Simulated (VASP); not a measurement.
Here is a VASP 6.6.1 calculation.

INCAR

```
PREC = Accurate ; ENCUT = 400
EDIFF = 1E-6 ; ISMEAR = 1
SIGMA = 0.1 ; LREAL = False
LASPH = True ; NELM = 120
ALGO = Normal ; ISIF = 2
LWAVE = False ; LCHARG = False
LDIPOL = True ; IDIPOL = 3
DIPOL = 0.5 0.5 0.500 ; GGA = PS
NBANDS = 20 ; GGA_COMPAT = False
NELMDL = -8
```

Contents of KPOINTS:

```
Automatic mesh
0
Gamma
  6 6 1
```

File POSCAR:

```
Al
1.0
    2.8389975700      0.0000000000      0.0000000000
    1.4194987850      2.4586440170      0.0000000000
    0.0000000000      0.0000000000     29.9081908530
Al
7
Direct
    0.0000000000      0.0000000000      0.2674852531
    0.3333333333      0.3333333333      0.3449901687
    0.6666666667      0.6666666667      0.4224950844
    0.0000000000      0.0000000000      0.5000000000
    0.3333333333      0.3333333333      0.5775049156
    0.6666666667      0.6666666667      0.6550098313
    0.0000000000      0.0000000000      0.7325147469
```

Potentials or basis: VASP PAW PBE potentials, release 64 (Al).

Launch:

```sh
$ cat potpaw_PBE.64/Al/POTCAR > POTCAR
$ mpirun -np 1 vasp_std > vasp.out
```

Problem. Predict the largest force.

Solution. 0.084 eV/Å.

Problem. Predict the band gap on the k mesh.

Solution. Zero (an odd number of electrons rules out a gap without spin polarisation).

Forces on the atoms (eV/Å):
```
Al   0.000  0.000  0.022
Al   0.000  0.000 -0.022
Al   0.000  0.000 -0.084
Al   0.000  0.000  0.000
Al   0.000  0.000  0.084
Al   0.000  0.000  0.022
Al   0.000  0.000 -0.022
```

Caveat: the k points lie up to 0.43 Å⁻¹ apart, too coarse for converged energies and pressures of a metal; the PAW data sets were made with another functional, which shifts forces and pressure a little.

Cost: the PBEsol single point behind this (7 atoms in its input) took 43 s of wall time on one MPI rank of Intel Xeon 8481C. The host was shared with other jobs, which can slow a run.
